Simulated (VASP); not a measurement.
# Li4Zr3O in VASP: notebook

The runs below take Li4Zr3O through single point, relaxation of cell and atoms, with PBE.

Program: VASP 6.6.1. These are calculated values, not measurements. Logs are shortened: lines on timing, memory, paths and dates and some standing lists are left out, and cuts for length are marked.

## (1) The cell of the first run

It takes space group P3m1 (No. 156, trigonal). The conventional cell has a = 3.212 Å, b = 3.212 Å, c = 17.575 Å, α = 90.00°, β = 90.00°, γ = 120.00°. Within 4.0 Å of Li (site symmetry 3m) lie 9 Li at 3.04 to 3.21 Å and 3 Zr at 3.13 Å and 1 O at 3.90 Å. Li (site symmetry 3m) has 9 Li at 3.07 to 3.21 Å and 3 Zr at 3.22 Å within 4.0 Å. Li (site symmetry 3m) has 12 Li at 2.97 to 3.21 Å within 3.9 Å. Within 3.9 Å of Li (site symmetry 3m) lie 12 Li at 2.97 to 3.21 Å. Within 3.3 Å of Zr (site symmetry 3m) lie 3 O at 2.31 Å and 3 Li at 3.13 Å and 9 Zr at 3.21 to 3.26 Å. Zr (site symmetry 3m) has 3 O at 2.27 Å within 3.0 Å. Within 4.3 Å of Zr (site symmetry 3m) lie 9 Zr at 3.16 to 3.21 Å and 3 Li at 3.22 Å and 3 O at 4.29 Å. Within 3.0 Å of O (site symmetry 3m) lie 6 Zr at 2.27 to 2.31 Å.

## (2) Single point, PBE

Contents of INCAR:

```
SYSTEM = Li4Zr3O
PREC = Accurate
ENCUT = 520
EDIFF = 1E-6
ISMEAR = 0
SIGMA = 0.2
LREAL = .FALSE.
LASPH = .TRUE.
NELM = 100
ALGO = Normal
ISIF = 2
LWAVE = .FALSE.
LCHARG = .TRUE.
GGA = PE
LELF = .TRUE.
LVHAR = .TRUE.
NBANDS = 37
```

Contents of KPOINTS:

```
Automatic mesh
0
G
  6 6 1
  0 0 0
```

Contents of POSCAR:

```
Li4Zr3O
1.0
    3.2122178987      0.0000000030      0.0000000000
   -1.6061089520      2.7818623013      0.0000000000
    0.0000000000      0.0000000000     17.5746020834
Li Zr O
4 3 1
Direct
    0.0000000000      0.0000000000      0.8522191167
    0.6666666667      0.3333333333      0.4437618732
    0.3333333333      0.6666666667      0.5832255823
    0.6666666667      0.3333333333      0.7153589244
    0.3333333333      0.6666666667     -0.0044236502
    0.6666666667      0.3333333333      0.1484456937
    0.3333333333      0.6666666667      0.2941523104
    0.0000000000      0.0000000000      0.0742601495
```

Potentials or basis: VASP PAW PBE potentials, release 64 (Li_sv, Zr_sv, O).

Command:

```
cat potpaw_PBE.64/Li_sv/POTCAR potpaw_PBE.64/Zr_sv/POTCAR potpaw_PBE.64/O/POTCAR > POTCAR
mpirun -np 1 vasp_std > vasp.out
```

OUTCAR:

```text
SYSTEM = Li4Zr3O
   PREC = Accurate
   ENCUT = 520
   EDIFF = 1E-6
   ISMEAR = 0
   LREAL = .FALSE.
   LASPH = .TRUE.
   NELM = 100
   ISIF = 2
   GGA = PE

 ion  position               nearest neighbor table
   1  0.000  0.000  0.852-   5 3.13   5 3.13   5 3.13
   2  0.667  0.333  0.444-   7 3.22   7 3.22   7 3.22
   3  0.333  0.667  0.583-
   4  0.667  0.333  0.715-
   5  0.333  0.667  0.996-   8 2.31   8 2.31   8 2.31   1 3.13   1 3.13   1 3.13   6 3.26   6 3.26
                             6 3.26
   6  0.667  0.333  0.148-   8 2.27   8 2.27   8 2.27   7 3.16   7 3.16   7 3.16   5 3.26   5 3.26
                             5 3.26
   7  0.333  0.667  0.294-   6 3.16   6 3.16   6 3.16   2 3.22   2 3.22   2 3.22
   8  0.000  0.000  0.074-   6 2.27   6 2.27   6 2.27   5 2.31   5 2.31   5 2.31

  LATTYP: Found a hexagonal cell.
 ALAT       =     3.2122178987
 C/A-ratio  =     5.4711736992

  Lattice vectors:

 A1 = (   3.2122178987,   0.0000000030,   0.0000000000)
 A2 = (  -1.6061089520,   2.7818623013,   0.0000000000)
 A3 = (   0.0000000000,   0.0000000000,  17.5746020834)

Analysis of symmetry for initial positions (statically):
=====================================================================
 Subroutine PRICEL returns:
 Original cell was already a primitive cell.

 Routine SETGRP: Setting up the symmetry group for a
 hexagonal supercell.

 Subroutine GETGRP returns: Found  6 space group operations
 (whereof  6 operations were pure point group operations)
 out of a pool of 24 trial point group operations.

The static configuration has the point symmetry C_3v.

Analysis of symmetry for dynamics (positions and initial velocities):
=====================================================================
 Subroutine PRICEL returns:
 Original cell was already a primitive cell.

 Routine SETGRP: Setting up the symmetry group for a
 hexagonal supercell.

 Subroutine GETGRP returns: Found  6 space group operations
 (whereof  6 operations were pure point group operations)
 out of a pool of 24 trial point group operations.

The dynamic configuration has the point symmetry C_3v.

 Subroutine INISYM returns: Found  6 space group operations
 (whereof  6 operations are pure point group operations),
 and found     1 'primitive' translations

----------------------------------------------------------------------------------------

[... 91 lines left out ...]
   NFREE  =      0    steps in history (QN), initial steepest desc. (CG)
   ISIF   =      2    stress and relaxation
   ISYM   =      2    0-nonsym 1-usesym 2-fastsym
   POTIM  = 0.5000    time-step for ionic-motion
   TEBEG  =    0.0;   TEEND  =   0.0 temperature during run
   PSTRESS=    0.0 pullay stress
   NELECT =      54.0000    total number of electrons
   NUPDOWN=      -1.0000    fix difference up-down
   EMIN   =  10.00;   EMAX   =-10.00  energy-range for DOS
   EFERMI =   0.00;   METHOD = LEGACY
   ISMEAR =     0;   SIGMA  =   0.20  broadening in eV -4-tet -1-fermi 0-gaus
   EFERMI_NEDOS =   21; number of points for ismear=-14 and -15
   IALGO  =     38    algorithm
   IMIX   =      4    mixing-type and parameters
     AMIX     =   0.40;   BMIX     =  1.00
     AMIX_MAG =   1.60;   BMIX_MAG =  1.00
  volume/ion in A,a.u.               =      19.63       132.47
  Fermi-wavevector in a.u.,A,eV,Ry     =   1.146914  2.167352 17.897251  1.315411
  Thomas-Fermi vector in A             =   2.283596
   LORBIT       =      0    0 simple, 1 ext, 2 COOP (PROOUT), +10 PAW based schemes
   GGA     = PE    functional components
   LHFCALC =     F    Hartree Fock is set to
   AEXX    =    0.0000 exact exchange contribution
   IVDW    =     0    specifies the selected vdW correction
   LEPSILON=     F    determine dielectric tensor
   LRPA    =     F    only Hartree local field effects (RPA)
 non-spin polarized calculation
 Gauss-broadening in eV      SIGMA  =   0.20
  energy-cutoff  :      520.00
  volume of cell :      157.05
 maximum number of plane-waves:      4284
 NGX is ok and might be reduce to    24
   NGX = 11   NGY = 11   NGZ = 65

 number of electron      54.0000035 magnetization

 Free energy of the ion-electron system (eV)
  ---------------------------------------------------
  ext. energy  EPLUGINS =         0.00000000
  ---------------------------------------------------
  free energy    TOTEN  =       -42.52428269 eV

  energy without entropy =      -42.41189123  energy(sigma->0) =      -42.46808696

 E-fermi :   4.5786     XC(G=0):  -9.0225

 val. band max:        4.5639776910   @ k =   0.1667  -0.0000   0.0000
 cond. band min:       4.6151765795   @ k =   0.3333   0.3333   0.0000
 fundamental gap:      0.0511988884
 Fermi energy:         4.5785576620

 k-point     1 :       0.0000    0.0000    0.0000
  band No.  band energies     occupation
      1     -44.6268      2.00000
      2     -44.5196      2.00000
      3     -44.1015      2.00000
      4     -41.9569      2.00000
      5     -41.9393      2.00000
      6     -41.6964      2.00000
[... 269 lines left out ...]
     36       7.5667      0.00000
     37       7.8882      0.00000

------------------------ aborting loop because EDIFF is reached ----------------------------------------

  FORCE on cell =-STRESS in cart. coord.  units (eV):
  Direction    XX          YY          ZZ          XY          YZ          ZX
  --------------------------------------------------------------------------------------
  -------------------------------------------------------------------------------------
  Total        0.2001084      0.2001084      0.2791537     -0.0000000      0.0000000     -0.0000000
  in kB        2.0415019      2.0415019      2.8479203     -0.0000000      0.0000000     -0.0000000
  external PRESSURE =       2.3103080 kB  Pullay stress =       0.0000000 kB

 VOLUME and BASIS-vectors are now :
 -----------------------------------------------------------------------------
  energy-cutoff  :      520.00
  volume of cell :      157.05
      direct lattice vectors                 reciprocal lattice vectors
     3.212217899  0.000000003  0.000000000     0.311311384  0.179735712  0.000000000
    -1.606108952  2.781862301  0.000000000    -0.000000000  0.359471423  0.000000000
     0.000000000  0.000000000 17.574602083     0.000000000  0.000000000  0.056900293

 POSITION                                       TOTAL-FORCE (eV/Angst)
 -----------------------------------------------------------------------------------
      0.00000      0.00000     14.97741        -0.000000      0.000000      0.006975
      1.60611      0.92729      7.79894         0.000000      0.000000      0.028537
     -0.00000      1.85457     10.24996        -0.000000     -0.000000     -0.017017
      1.60611      0.92729     12.57215        -0.000000      0.000000      0.003027
     -0.00000      1.85457     17.49686        -0.000000     -0.000000     -0.037644
      1.60611      0.92729      2.60887        -0.000000     -0.000000      0.100719
     -0.00000      1.85457      5.16961         0.000000     -0.000000     -0.034587
      0.00000      0.00000      1.30509        -0.000000      0.000000     -0.050010
 -----------------------------------------------------------------------------------
    total drift:                               -0.000000     -0.000001     -0.000299

  FREE ENERGIE OF THE ION-ELECTRON SYSTEM (eV)
  ---------------------------------------------------
  free  energy   TOTEN  =       -42.5242826912 eV

  energy  without entropy=      -42.4118912281  energy(sigma->0) =      -42.46808696
```

OSZICAR:

```text
N       E                     dE             d eps       ncg     rms          rms(c)
DAV:   1     0.551050524071E+03    0.55105E+03   -0.26196E+04   518   0.148E+03
DAV:   2     0.167146224800E+02   -0.53434E+03   -0.51851E+03   591   0.432E+02
DAV:   3    -0.376739750250E+02   -0.54389E+02   -0.53448E+02   799   0.106E+02
DAV:   4    -0.450263316985E+02   -0.73524E+01   -0.72996E+01   844   0.386E+01
DAV:   5    -0.457507439675E+02   -0.72441E+00   -0.72410E+00   788   0.873E+00    0.217E+01
DAV:   6    -0.433588457571E+02    0.23919E+01   -0.19800E+01   700   0.180E+01    0.100E+01
DAV:   7    -0.467996697759E+02   -0.34408E+01   -0.52614E+01   687   0.114E+01    0.754E+00
DAV:   8    -0.431211414251E+02    0.36785E+01   -0.37529E+01   671   0.109E+01    0.468E+00
DAV:   9    -0.435166813552E+02   -0.39554E+00   -0.20347E+01   748   0.774E+00    0.431E+00
DAV:  10    -0.425788287494E+02    0.93785E+00   -0.79001E+00   756   0.427E+00    0.154E+00
DAV:  11    -0.425286464429E+02    0.50182E-01   -0.37402E-01   687   0.296E+00    0.852E-01
DAV:  12    -0.425258083432E+02    0.28381E-02   -0.82025E-02   676   0.944E-01    0.311E-01
DAV:  13    -0.425242659348E+02    0.15424E-02   -0.13947E-02   767   0.409E-01    0.778E-02
DAV:  14    -0.425242743830E+02   -0.84482E-05   -0.10280E-03   772   0.116E-01    0.486E-02
DAV:  15    -0.425242733914E+02    0.99161E-06   -0.17723E-04   732   0.459E-02    0.195E-02
DAV:  16    -0.425242817281E+02   -0.83367E-05   -0.22495E-05   716   0.202E-02    0.547E-03
DAV:  17    -0.425242826912E+02   -0.96316E-06   -0.66974E-06   540   0.717E-03
   1 F= -.42524283E+02 E0= -.42468087E+02  d E =-.112391E+00
```

stdout:

```text
POSCAR found type information on POSCAR LiZrO
 POSCAR found :  3 types and       8 ions
 scaLAPACK will be used
 LDA part: xc-table for (Slater+PW92), standard interpolation
 POSCAR, INCAR and KPOINTS ok, starting setup
 FFT: planning ... GRIDC
 FFT: planning ... GRID_SOFT
 FFT: planning ... GRID
 WAVECAR not read
 entering main loop
```

Wall time 1.7 min (1 thread of Intel Xeon 8259CL, shared host); peak memory 0.27 GiB.

What came out:

- Free energy: -42.5243 eV
- Largest force: 0.101 eV/Å
- Band gap on the k mesh: zero (bands 27 and 28 overlap by 0.33 eV)

Forces on the atoms (eV/Å):
```
Li   0.000  0.000  0.007
Li   0.000  0.000  0.029
Li   0.000  0.000 -0.017
Li   0.000  0.000  0.003
Zr   0.000  0.000 -0.038
Zr   0.000  0.000  0.101
Zr   0.000  0.000 -0.035
O    0.000  0.000 -0.050
```

Caveat: the k points lie up to 0.38 Å⁻¹ apart; the cutoff is under 1.25 times the usual one of these potentials, so pressure, stress and relaxed cells hold a basis-set (Pulay) error.

## (3) Single point, PBE

This run uses another cell than the first one, of 19.74 Å³/atom.

Contents of INCAR:

```
SYSTEM = Li4Zr3O
PREC = Accurate
ENCUT = 520
EDIFF = 1E-7
ISMEAR = 0
SIGMA = 0.2
LREAL = .FALSE.
LASPH = .TRUE.
NELM = 100
ALGO = Normal
ISIF = 2
LWAVE = .FALSE.
LCHARG = .FALSE.
GGA = PE
NBANDS = 37
```

Contents of KPOINTS:

```
Automatic mesh
0
G
  6 6 2
  0 0 0
```

Contents of POSCAR:

```
Li4Zr3O
1.0
    3.2067654281      0.0000000000      0.0000000000
   -1.6033827141      2.7771403247      0.0000000000
    0.0000000000      0.0000000000     17.7348641449
Li Zr O
4 3 1
Direct
    0.0000000000      0.0000000000      0.8536495436
    0.6666666667      0.3333333333      0.4428114014
    0.3333333333      0.6666666667      0.5818704002
    0.6666666667      0.3333333333      0.7152477429
    0.3333333333      0.6666666667      0.9958248656
    0.6666666667      0.3333333333      0.1495219357
    0.3333333333      0.6666666667      0.2930179766
    0.0000000000      1.0000000000      0.0750561340
```

Potentials or basis: VASP PAW PBE potentials, release 64 (Li_sv, Zr_sv, O).

Command:

```
cat potpaw_PBE.64/Li_sv/POTCAR potpaw_PBE.64/Zr_sv/POTCAR potpaw_PBE.64/O/POTCAR > POTCAR
mpirun -np 1 vasp_std > vasp.out
```

It took 2.8 min on 1 thread of Intel Xeon 8259CL, shared host; peak memory 0.31 GiB.

It converged, with:

- Free energy: -42.5349 eV
- Largest force: 0.062 eV/Å
- Band gap on the k mesh: zero (bands 27 and 28 overlap by 0.51 eV)

Forces in eV/Å, atoms in the order of the input:
```
Li   0.000  0.000 -0.015
Li   0.000  0.000 -0.009
Li   0.000  0.000 -0.002
Li   0.000  0.000  0.005
Zr   0.000  0.000 -0.001
Zr   0.000  0.000  0.013
Zr   0.000  0.000  0.062
O    0.000  0.000 -0.053
```

Levels at points of the mesh, in eV from the Fermi level:
```csv
k point,band 23,band 24,band 25,band 26,band 27,band 28,band 29,band 30,band 31,band 32
"(0.00, 0.00, 0.00)",-2.95,-2.17,-1.62,-0.93,-0.41,0.30,0.61,0.61,0.72,1.20
"(0.50, 0.00, 0.00)",-1.53,-0.66,-0.39,0.04,0.12,0.63,0.75,1.02,1.33,1.79
"(0.00, 0.00, 0.50)",-2.81,-2.33,-1.57,-0.87,-0.38,0.14,0.61,0.61,0.77,1.20
"(0.50, 0.00, 0.50)",-1.53,-0.67,-0.37,-0.03,0.25,0.46,0.86,1.08,1.25,1.79
```

Caveat: the k points lie up to 0.38 Å⁻¹ apart, too coarse for converged energies and pressures of a metal; the cutoff is under 1.25 times the usual one of these potentials, so pressure, stress and relaxed cells hold a basis-set (Pulay) error.

## (4) Relaxation of cell and atoms, PBE

This run uses another cell than the first one, of 16.87 Å³/atom.

Contents of INCAR:

```
  PREC = Accurate
  ENCUT = 600
  EDIFF = 1E-7
  ISMEAR = 0
  SIGMA = 0.2
  LREAL = False
  LASPH = True
  NELM = 80
  ALGO = Normal
  ISIF = 3
  LWAVE = False
  LCHARG = False
  GGA = PE
  IBRION = 2
  NSW = 36
  EDIFFG = -0.08
```

Contents of KPOINTS:

```
regular mesh
0
Gamma
  6 6 1
```

Contents of POSCAR:

```
Li4Zr3O
1.0
    3.0547219700      0.0000000000      0.0000000000
   -1.5273609900      2.6454668300      0.0000000000
    0.0000000000      0.0000000000     16.7055107900
Li Zr O
4 3 1
Direct
    0.0000000000      0.0000000000      0.8600000000
    0.6666666700      0.3333333300      0.4370000000
    0.3333333300      0.6666666700      0.5780000000
    0.6666666700      0.3333333300      0.7190000000
    0.3333333300      0.6666666700      0.0000000000
    0.6666666700      0.3333333300      0.1470000000
    0.3333333300      0.6666666700      0.2930000000
    0.0000000000      0.0000000000      0.0730000000
```

Command:

```
cat potpaw_PBE.64/Li_sv/POTCAR potpaw_PBE.64/Zr_sv/POTCAR potpaw_PBE.64/O/POTCAR > POTCAR
mpirun -np 1 vasp_std > vasp.out
```

Wall time 8.6 min (1 thread of Intel Xeon 8259CL, shared host); peak memory 0.3 GiB.

Results (log left out):

- Free energy: -42.5040 eV
- Relaxed volume: 19.88 Å³/atom
- Relaxed cell: a = 3.208 Å, b = 3.208 Å, c = 17.839 Å, α = 90.00°, β = 90.00°, γ = 120.00°
- Space group after relaxing (to 0.1 Å): P3m1 (No. 156)
- Energy gained by relaxing: 145.9 meV/atom
- Ionic steps: 7
- Pressure after relaxing: 0.1 GPa
- Largest force after relaxing: 0.058 eV/Å
- Band gap on the k mesh: zero (bands 27 and 28 overlap by 0.37 eV)

Forces in eV/Å, atoms in the order of the input:
```
Li   0.000  0.000 -0.012
Li   0.000  0.000  0.029
Li   0.000  0.000  0.056
Li   0.000  0.000 -0.058
Zr   0.000  0.000 -0.051
Zr   0.000  0.000  0.031
Zr   0.000  0.000 -0.020
O    0.000  0.000  0.025
```

Stress tensor (GPa, compression positive):
```
0.14 0.00 0.00
0.00 0.14 0.00
0.00 0.00 0.00
```

The path:
```tsv
step	energy change (eV)	largest force (eV/Å)	pressure (GPa)	volume (Å³)
1	0.0000	2.5915	16.40	135.00
2	-0.8554	1.0526	-5.17	171.64
3	-1.1366	0.2903	0.15	157.49
4	-1.1496	0.2107	0.06	158.02
5	-1.1645	0.1350	-0.13	159.40
6	-1.1646	0.1324	-0.14	159.49
7	-1.1670	0.0578	0.09	159.02
```

Final structure:
```xyz
8
Lattice="3.2083 0.0000 0.0000 -1.6042 2.7785 0.0000 0.0000 0.0000 17.8389" Properties=species:S:1:pos:R:3 pbc="T T T"
Li    3.2083    0.0000   15.2719
Li    1.6042    0.9262    7.8492
Li    0.0000    1.8523   10.3273
Li    1.6042    0.9262   12.8126
Zr    0.0000    1.8523   17.7943
Zr    1.6042    0.9262    2.6554
Zr    0.0000    1.8523    5.2147
O     0.0000    0.0000    1.3388
```

Levels at points of the mesh, in eV from the Fermi level:
| k point | band 24 | band 25 | band 26 | band 27 | band 28 | band 29 | band 30 | band 31 |
| --- | --- | --- | --- | --- | --- | --- | --- | --- |
| (0.00, 0.00, 0.00) | -2.14 | -1.62 | -0.92 | -0.37 | 0.27 | 0.61 | 0.61 | 0.71 |
| (0.50, 0.00, 0.00) | -0.63 | -0.36 | 0.07 | 0.16 | 0.66 | 0.77 | 1.03 | 1.35 |

Caveat: the k points lie up to 0.38 Å⁻¹ apart in the final cell; the cutoff is under 1.25 times the usual one of these potentials, so pressure, stress and relaxed cells hold a basis-set (Pulay) error; the volume moved by over 15 % at a fixed basis, so the end points are rough; the relaxation stopped at a loose force limit of 0.08 eV/Å, so its end isn't a converged minimum.

(Continued in part 2 of 2.)
